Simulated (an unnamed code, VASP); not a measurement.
## Two plane-wave programs on Y3N

```xyz
4
Lattice="-2.0027 2.0027 5.9787 2.0027 -2.0027 5.9787 2.0027 2.0027 -5.9787" Properties=species:S:1:pos:R:3 pbc="T T T"
Y     0.0000    0.0000    5.9787
Y     2.0027    0.0000    2.9894
Y     0.0000    2.0027    2.9894
N     0.0000    0.0000    0.0000
```

Alike in both runs: task relaxation of cell and atoms; functional PBE; k mesh 16 × 16 × 16; occupations gaussian, width 0.1 eV; no spin polarisation.

|  | VASP | unnamed code |
| --- | --- | --- |
| version | VASP 6.6.1 | unnamed code |
| potentials or method | VASP PAW PBE potentials, release 64 (Y_sv, N) | scalar-relativistic, plane waves, PAW |
| plane-wave cutoff (eV) | 600 | 420 |
| valence electrons in the cell | 38 | 38 |

|  | VASP | unnamed code | unnamed code less VASP |
| --- | --- | --- | --- |
| gap on the k mesh at the Fermi level, each at its own relaxed structure (eV) | none | none | - |
| relaxed volume (Å³/atom) | 23.93 | 23.98 | +0.048 |
| relaxed length of the cell vector where the two differ most in proportion (Å) | 6.610 | 6.616 | +0.0052 |

A gap of «none» marks a metal or a gap that the smearing closes.

Noted on VASP's run: too few bands were computed for a metal, which touches its energy and stress.

Time and hardware:

|  | VASP | unnamed code |
| --- | --- | --- |
| wall time | not given | 118 s |
| run on | 4 cores (one MPI rank each) | 1 thread |
| processor | virtual AMD Turin | Intel Xeon Platinum 8259CL (Skylake/Cascade Lake) |
| launch command | `mpirun -np 4 vasp_std > vasp.out` | `dft run input.yaml --threads 1 --pin off --max-ram 2560MiB --backend cpu --events-out ev --progress --plain --runs-dir out` |

Each time is that of a single run on a host shared with other jobs, which can slow it. The unnamed code's time covers its whole relaxation, of 2 steps. The unnamed code was a development build. These times show the scale of the cost.
